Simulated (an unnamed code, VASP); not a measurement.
Si2Mo in VASP and in the unnamed code

```xyz
3
Lattice="-1.6085 1.6085 3.9366 1.6085 -1.6085 3.9366 1.6085 1.6085 -3.9366" Properties=species:S:1:pos:R:3 pbc="T T T"
Si   -0.0934    0.0000    2.6383
Si   -0.0140    0.0000    5.2349
Mo    0.0314    0.0000    0.0000
```

Change from the starting cell: mode 4 frozen in at -0.054 Å and mode 7 at -0.040 Å (largest displacements).

Alike in both runs: task single point; functional PBE; k mesh 18 × 18 × 18; occupations gaussian, width 0.15 eV; no spin polarisation.

```csv
,VASP,unnamed code
version,VASP 6.6.1,unnamed code
potentials or method,"VASP PAW PBE potentials, release 64 (Si, Mo_sv)","scalar-relativistic, plane waves, PAW"
plane-wave cutoff (eV),520,420
valence electrons in the cell,22,22
```

```tsv
	VASP	unnamed code	unnamed code less VASP
gap on the k mesh at the Fermi level (eV)	none	none	-
pressure (GPa)	0.8	0.7	-0.14
traceless stress, the component that is largest in VASP (GPa)	-0.51	-0.49	+0.011
rms of the force components (eV/Å)	0.382	0.381	-0.0011
```

Atom by atom the forces differ by 0.002 eV/Å (rms over components). A gap of «none» marks a metal or a gap that the smearing closes.

Run times:

- unnamed code: 38 s of wall time on 2 threads of an Arm Neoverse V2, started by `dft run input.yaml --threads 2 --pin off --max-ram 4096MiB --backend cpu --events-out ev --progress --plain --runs-dir out`.

Each run was timed once on a shared host, so it is rough. A run may also have computed things that aren't shown. The unnamed code was a development build.
